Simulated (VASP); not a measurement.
# TiWSe2S2 (an interface model) in VASP: single point with PBEsol+D4

Aim: the single point of TiWSe2S2 (an interface model) with PBEsol+D4.

Program: VASP 6.6.1. These are calculated values, not measurements. Logs are shortened: lines on timing, memory, paths and dates and some standing lists are left out, and cuts for length are marked.

### Step 1. The cell of the first run

The cell holds layers of an interface, 6 atoms: a = 3.294 Å, b = 3.294 Å, c = 24.420 Å, α = 90.00°, β = 90.00°, γ = 120.00°.

### Step 2. Single point, PBEsol+D4

Contents of INCAR:

```
PREC = Accurate
ENCUT = 400
EDIFF = 1E-6
ISMEAR = 0
SIGMA = 0.04
LREAL = F
LASPH = T
NELM = 120
ALGO = Normal
ISIF = 2
LWAVE = F
LCHARG = F
LDIPOL = T
IDIPOL = 3
DIPOL = 0.5 0.5 0.505
GGA = PS
IVDW = 13
NBANDS = 34
GGA_COMPAT = F
NELMDL = -8
```

Contents of KPOINTS:

```
Automatic mesh
0
Gamma
  12 12 1
```

Contents of POSCAR:

```
TiWSe2S2
1.0
    3.2936230751      0.0000000000      0.0000000000
   -1.6468115375      2.8523612536      0.0000000000
    0.0000000000      0.0000000000     24.4200000000
Se W S Ti
2 1 2 1
Direct
    0.6666666667      0.3333333333      0.3163962708
    0.6666666667      0.3333333333      0.4524574170
    0.3333333333      0.6666666667      0.3844144584
    0.3333333333      0.6666666667      0.5666415432
    0.6666666667      0.3333333333      0.6849706580
    0.0000000000      0.0000000000      0.6258321833
```

Potentials or basis: VASP PAW PBE potentials, release 64 (Se, W_sv, S, Ti_sv).

Command:

```console
> cat potpaw_PBE.64/Se/POTCAR potpaw_PBE.64/W_sv/POTCAR potpaw_PBE.64/S/POTCAR potpaw_PBE.64/Ti_sv/POTCAR > POTCAR
> mpirun -np 1 vasp_std > vasp.out
```

OUTCAR:

```text
PREC = Accurate
   ENCUT = 400
   EDIFF = 1E-6
   ISMEAR = 0
   LREAL = F
   LASPH = T
   NELM = 120
   ISIF = 2
   GGA = PS
   IVDW = 13
   NELMDL = -8

 ion  position               nearest neighbor table
   1  0.667  0.333  0.316-   3 2.52   3 2.52   3 2.52
   2  0.667  0.333  0.452-   3 2.53   3 2.53   3 2.53
   3  0.333  0.667  0.384-   1 2.52   1 2.52   1 2.52   2 2.53   2 2.53   2 2.53
   4  0.333  0.667  0.567-   6 2.39   6 2.39   6 2.39
   5  0.667  0.333  0.685-   6 2.39   6 2.39   6 2.39
   6  0.000  0.000  0.626-   5 2.39   5 2.39   5 2.39   4 2.39   4 2.39   4 2.39

  LATTYP: Found a hexagonal cell.
 ALAT       =     3.2936230751
 C/A-ratio  =     7.4143274574

  Lattice vectors:

 A1 = (   3.2936230751,   0.0000000000,   0.0000000000)
 A2 = (  -1.6468115375,   2.8523612536,   0.0000000000)
 A3 = (   0.0000000000,   0.0000000000,  24.4200000000)

Analysis of symmetry for initial positions (statically):
=====================================================================
 Subroutine PRICEL returns:
 Original cell was already a primitive cell.

 Routine SETGRP: Setting up the symmetry group for a
 hexagonal supercell.

 Subroutine GETGRP returns: Found  6 space group operations
 (whereof  6 operations were pure point group operations)
 out of a pool of 24 trial point group operations.

The static configuration has the point symmetry C_3v.

Analysis of symmetry for dynamics (positions and initial velocities):
=====================================================================
 Subroutine PRICEL returns:
 Original cell was already a primitive cell.

 Routine SETGRP: Setting up the symmetry group for a
 hexagonal supercell.

 Subroutine GETGRP returns: Found  6 space group operations
 (whereof  6 operations were pure point group operations)
 out of a pool of 24 trial point group operations.

The dynamic configuration has the point symmetry C_3v.

 Subroutine INISYM returns: Found  6 space group operations
 (whereof  6 operations are pure point group operations),
 and found     1 'primitive' translations

----------------------------------------------------------------------------------------

                                     Primitive cell

  volume of cell :     229.4162

  direct lattice vectors                    reciprocal lattice vectors
     3.293623075  0.000000000  0.000000000     0.303617013  0.175293364  0.000000000
[... 98 lines left out ...]
   PSTRESS=    0.0 pullay stress
   NELECT =      50.0000    total number of electrons
   NUPDOWN=      -1.0000    fix difference up-down
   EMIN   =  10.00;   EMAX   =-10.00  energy-range for DOS
   EFERMI =   0.00;   METHOD = LEGACY
   ISMEAR =     0;   SIGMA  =   0.04  broadening in eV -4-tet -1-fermi 0-gaus
   EFERMI_NEDOS =   21; number of points for ismear=-14 and -15
   IALGO  =     38    algorithm
   IMIX   =      4    mixing-type and parameters
     AMIX     =   0.40;   BMIX     =  1.00
     AMIX_MAG =   1.60;   BMIX_MAG =  1.00
  volume/ion in A,a.u.               =      38.24       258.03
  Fermi-wavevector in a.u.,A,eV,Ry     =   0.985198  1.861754 13.206017  0.970615
  Thomas-Fermi vector in A             =   2.116487
   LORBIT       =      0    0 simple, 1 ext, 2 COOP (PROOUT), +10 PAW based schemes
   GGA     = PS    functional components
   LHFCALC =     F    Hartree Fock is set to
   AEXX    =    0.0000 exact exchange contribution
   IVDW    =    13    specifies the selected vdW correction
   LEPSILON=     F    determine dielectric tensor
   LRPA    =     F    only Hartree local field effects (RPA)
 non-spin polarized calculation
 Gauss-broadening in eV      SIGMA  =   0.04
  energy-cutoff  :      400.00
  volume of cell :      229.42
 maximum number of plane-waves:      4213
 NGX is ok and might be reduce to    24
   NGX = 11   NGY = 11   NGZ = 79

 dipolmoment           0.000000      0.000000     -0.034310 electrons x Angstroem

 number of electron      49.9999994 magnetization

 dipolmoment           0.000000      0.000000      0.031099 electrons x Angstroem

 Free energy of the ion-electron system (eV)
  ---------------------------------------------------
  ext. energy  EPLUGINS =         0.00000000
  ---------------------------------------------------
  free energy    TOTEN  =       -44.32622238 eV

  energy without entropy =      -44.32490247  energy(sigma->0) =      -44.32556242

 E-fermi :   0.1976     XC(G=0):  -5.8303

 val. band max:        0.1809497645   @ k =   0.0000   0.0000   0.0000
 cond. band min:       0.2011073203   @ k =   0.3333   0.3333   0.0000
 fundamental gap:      0.0201575558
 Fermi energy:         0.1975644358

 k-point     1 :       0.0000    0.0000    0.0000
  band No.  band energies     occupation
      1     -73.7570      2.00000
      2     -56.9109      2.00000
      3     -38.0035      2.00000
      4     -37.8824      2.00000
      5     -37.8824      2.00000
      6     -33.2760      2.00000
[... 692 lines left out ...]
     33       4.1031      0.00000
     34       5.3223      0.00000

------------------------ aborting loop because EDIFF is reached ----------------------------------------

 vacuum level on the upper side and lower side of the slab       (xc-potential included)        -0.226        -0.802

  DFT-D4 for vdW energy calculation

  Edisp (eV):   -1.17062

  FORCE on cell =-STRESS in cart. coord.  units (eV):
  Direction    XX          YY          ZZ          XY          YZ          ZX
  --------------------------------------------------------------------------------------
  -------------------------------------------------------------------------------------
  Total      -0.42010    -0.42010     0.12699    -0.00000    -0.00000    -0.00000
  in kB      -2.93385    -2.93385     0.88684    -0.00000    -0.00000    -0.00000
  external pressure =       -1.66 kB  Pullay stress =        0.00 kB

 VOLUME and BASIS-vectors are now :
 -----------------------------------------------------------------------------
  energy-cutoff  :      400.00
  volume of cell :      229.42
      direct lattice vectors                 reciprocal lattice vectors
     3.293623075  0.000000000  0.000000000     0.303617013  0.175293364  0.000000000
    -1.646811538  2.852361254  0.000000000     0.000000000  0.350586728  0.000000000
     0.000000000  0.000000000 24.420000000     0.000000000  0.000000000  0.040950041

 POSITION                                       TOTAL-FORCE (eV/Angst)
 -----------------------------------------------------------------------------------
      1.64681      0.95079      7.72640        -0.000000      0.000000     -0.059474
      1.64681      0.95079     11.04901        -0.000000      0.000000      0.053979
     -0.00000      1.90157      9.38740         0.000000     -0.000000     -0.000736
     -0.00000      1.90157     13.83739         0.000000     -0.000000     -0.016447
      1.64681      0.95079     16.72698        -0.000000      0.000000      0.023335
      0.00000      0.00000     15.28282        -0.000000      0.000000     -0.000657
 -----------------------------------------------------------------------------------
    total drift:                                0.000000     -0.000000     -0.003058

  FREE ENERGIE OF THE ION-ELECTRON SYSTEM (eV)
  ---------------------------------------------------
  free  energy   TOTEN  =       -45.4968449419 eV

  energy  without entropy=      -45.4955250411  energy(sigma->0) =      -45.49618499

 vacuum level on the upper side and lower side of the slab         5.497         4.914
```

It took 4.4 min on 1 thread of Intel Xeon (Emerald Rapids), shared host; peak memory 0.35 GiB.

What came out:

| Property | Result |
| --- | --- |
| Free energy | -45.4968 eV |
| Largest force | 0.059 eV/Å |
| Band gap on the k mesh | zero (bands 25 and 26 overlap by 0.35 eV) |
| Dispersion energy per atom | -0.195 eV |

Forces in eV/Å, atoms in the order of the input:
```
Se   0.000  0.000 -0.059
Se   0.000  0.000  0.054
W    0.000  0.000 -0.001
S    0.000  0.000 -0.016
S    0.000  0.000  0.023
Ti   0.000  0.000 -0.001
```

Caveat: the PAW data sets were made with another functional, which shifts forces and pressure a little; spin-orbit coupling is left out, which moves the levels of the heavy elements.

The gap in the log of VASP goes by the Fermi energy; the results here count the filled bands.